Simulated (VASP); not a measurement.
Wanted: the native input for a VASP 6.6.1 run.

```
Task                   : single point
Functional             : LDA
Potentials or basis    : VASP PAW LDA potentials, release 64 (Al, N)
Cutoff                 : 600 eV
k mesh                 : 12 × 12 × 6
Occupations            : gaussian, width 0.01 eV
Spin                   : no spin polarisation
Dipole correction      : no
Further INCAR settings : ALGO = Normal; EDIFF = 1e-06; NBANDS = 16
```

The structure of AlN lies in POSCAR:

```
AlN
1.0
    3.0887697108      0.0000000000      0.0000000000
   -1.5443848554      2.6749530360      0.0000000000
    0.0000000000      0.0000000000      4.9432751879
Al N
2 2
Direct
    0.3333333333      0.6666666667     -0.0009915366
    0.6666666667      0.3333333333      0.4990084634
    0.3333333333      0.6666666667      0.3809915366
    0.6666666667      0.3333333333      0.8809915366
```

One way to write it, as run:

INCAR

```
SYSTEM = AlN
PREC     = Accurate       ! precision mode
ENCUT    = 600            ! plane-wave cutoff, eV
EDIFF    = 1E-6           ! SCF threshold, eV
ISMEAR   = 0              ! smearing method
SIGMA    = 0.01           ! smearing width, eV
LREAL    = .FALSE.        ! projectors in reciprocal space
LASPH    = .TRUE.         ! aspherical terms in the spheres
NELM     = 120            ! most SCF steps
ALGO     = Normal         ! electronic algorithm
ISIF     = 2              ! what is computed and relaxed
LWAVE    = .FALSE.        ! write WAVECAR
LCHARG   = .FALSE.        ! write CHGCAR
NBANDS   = 16             ! bands
GGA_COMPAT= .FALSE.
```

KPOINTS

```
regular mesh
0
G
  12 12 6
  0 0 0
```

Potentials or basis: VASP PAW LDA potentials, release 64 (Al, N).

The run is started by

```sh
$ cat potpaw_LDA.64/Al/POTCAR potpaw_LDA.64/N/POTCAR > POTCAR
$ mpirun -np 1 vasp_std > vasp.out
```

It gave:

```yaml
Pressure: 0.5 GPa
Band_gap_on_the_k_mesh: 4.42 eV
```

Wall time 55 s on 1 thread of Intel Xeon 8481C (shared host), peak memory 0.18 GiB.
